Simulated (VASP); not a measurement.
## Cd3O4: single point with PBE

Cd3O4:

```
CELL_PARAMETERS angstrom
1.71648 0.99101 9.31674
-1.71648 0.99101 9.31674
0.00000 -1.98201 9.31674
ATOMIC_POSITIONS crystal
Cd 0.00000 0.00000 0.00000
Cd 0.56683 0.56683 0.56683
Cd 0.43317 0.43317 0.43317
O 0.86835 0.86835 0.86835
O 0.13165 0.13165 0.13165
O 0.71240 0.71240 0.71240
O 0.28760 0.28760 0.28760
```

```yaml
Program: VASP 6.6.1
Task: single point
Functional: PBE
Potentials_or_basis: VASP PAW PBE potentials, release 64 (Cd_sv_GW, O)
Cutoff: 700 eV
k_mesh: 6 × 6 × 6
Occupations: gaussian, width 0.1 eV
Spin: no spin polarisation
```

```json
{
 "Pressure": "-0.3 GPa",
 "Largest force": "0.011 eV/Å",
 "Band gap on the k mesh": "zero (bands 42 and 43 overlap by 0.40 eV)"
}
```

Forces in eV/Å, atoms in the order of the input:
```
Cd   0.000  0.000  0.000
Cd   0.000  0.000 -0.002
Cd   0.000  0.000  0.002
O    0.000  0.000  0.011
O    0.000  0.000 -0.011
O    0.000  0.000 -0.002
O    0.000  0.000  0.002
```

Stress tensor (GPa, compression positive):
```
-0.21  0.00  0.00
 0.00 -0.21  0.00
 0.00  0.00 -0.52
```

Levels at points of the mesh, in eV from the Fermi level:
| k point | band 39 | band 40 | band 41 | band 42 | band 43 | band 44 | band 45 | band 46 |
| --- | --- | --- | --- | --- | --- | --- | --- | --- |
| (0.00, 0.00, 0.00) | -0.21 | 0.03 | 0.03 | 0.19 | 0.19 | 1.17 | 3.91 | 4.77 |
| (0.50, 0.00, 0.00) | -1.47 | -0.48 | -0.23 | -0.07 | -0.06 | 4.93 | 5.72 | 6.85 |
| (0.50, 0.50, 0.00) | -1.01 | -0.75 | -0.69 | -0.08 | 0.16 | 4.95 | 5.78 | 6.79 |
| (0.50, 0.50, 0.50) | -0.59 | -0.13 | -0.13 | 0.28 | 0.28 | 2.02 | 2.96 | 5.60 |

Wall time 52 min on 1 thread of AMD EPYC 9R45 96-Core Processor (Zen 5), with other jobs on the host, peak memory 1.1 GiB.

Caveat: semilocal functionals underestimate gaps, and a narrow one can read as zero.
